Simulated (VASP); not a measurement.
H3CCl, 30 atoms in the cell. The cell holds a disordered packing, 30 atoms: a = 8.203 Å, b = 8.203 Å, c = 8.203 Å, α = 90.00°, β = 90.00°, γ = 90.00°. 

```yaml
Program: VASP 6.6.1
Task: single point
Functional: r2SCAN
Dispersion: D3(BJ)
Potentials_or_basis: VASP PAW PBE potentials, release 64 (C, Cl, H)
Cutoff: 580 eV
k_mesh: 1 × 1 × 1
Occupations: fermi-dirac, width 0.02 eV
Spin: no spin polarisation
Dipole_correction: no
Further_INCAR_settings: ALGO = Normal; EDIFF = 1e-06; NBANDS = 63
```

Potentials or basis: VASP PAW PBE potentials, release 64 (C, Cl, H).

Run with:

```bash
$ cat potpaw_PBE.64/C/POTCAR potpaw_PBE.64/Cl/POTCAR potpaw_PBE.64/H/POTCAR > POTCAR
$ cp INCAR.step1 INCAR
$ mpirun -np 1 vasp_gam > vasp.out
$ cp INCAR.step2 INCAR
$ mpirun -np 1 vasp_gam > vasp.out
```

Hardware: 1 thread of Intel(R) Xeon(R) Processor (Emerald Rapids), with other jobs on the host.

Problem. Estimate the wall time of this run.

Solution. Run time: 4.6 min on 1 thread of Intel(R) Xeon(R) Processor (Emerald Rapids), with other jobs on the host, peak memory 0.62 GiB. Counts: k points 1.
